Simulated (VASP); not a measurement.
Crystal: Mg.

```
CELL_PARAMETERS angstrom
3.20930 0.00000 0.00000
-1.60465 2.77934 0.00000
0.00000 0.00000 5.21030
ATOMIC_POSITIONS crystal
Mg 0.33333 0.66667 0.25000
Mg 0.66667 0.33333 0.75000
```

```yaml
Program: VASP 6.6.1
Task: relaxation of cell and atoms
Functional: PBEsol
Potentials_or_basis: VASP PAW PBE potentials, release 64 (Mg)
Cutoff: 600 eV
k_mesh: 13 × 13 × 7
Occupations: fermi-dirac, width 0.1 eV
Spin: no spin polarisation
```

At the start: pressure -1.1 GPa; volume 23.24 Å³/atom.

Question: Where does the relaxation end?

Answer: Over 5 steps the energy falls by 2.6 meV/atom and the volume is 22.51 Å³/atom (-3.1 %); space group P6_3/mmc (No. 194, to 0.1 Å) before and after.

Step by step:
```
step  energy change (eV)  largest force (eV/Å)  pressure (GPa)  volume (Å³)
   1              0.0000                0.0000           -1.10        46.47
   2             -0.0048                0.0000           -0.30        45.41
   3             -0.0051                0.0000            0.00        45.05
   4             -0.0051                0.0000            0.02        45.02
   5             -0.0051                0.0000            0.02        45.02
```

Final structure:
```cif
data_structure
_symmetry_space_group_name_H-M 'P 1'
_symmetry_Int_Tables_number 1
_cell_length_a 3.1788
_cell_length_b 3.1788
_cell_length_c 5.1449
_cell_angle_alpha 90.000
_cell_angle_beta 90.000
_cell_angle_gamma 120.000
_cell_volume 45.02
loop_
_atom_site_label
_atom_site_type_symbol
_atom_site_fract_x
_atom_site_fract_y
_atom_site_fract_z
_atom_site_occupancy
Mg1 Mg 0.33333 0.66667 0.25000 1
Mg2 Mg 0.66667 0.33333 0.75000 1
```

Caveat: the PAW data sets were made with another functional, which shifts forces and pressure a little.

The PBEsol cell relaxation behind this (2 atoms in its input) needed 58 s (wall time) on one MPI rank of Intel Xeon 8481C. Launch command: `mpirun -np 1 vasp_std > vasp.out`. The host was shared with other jobs.
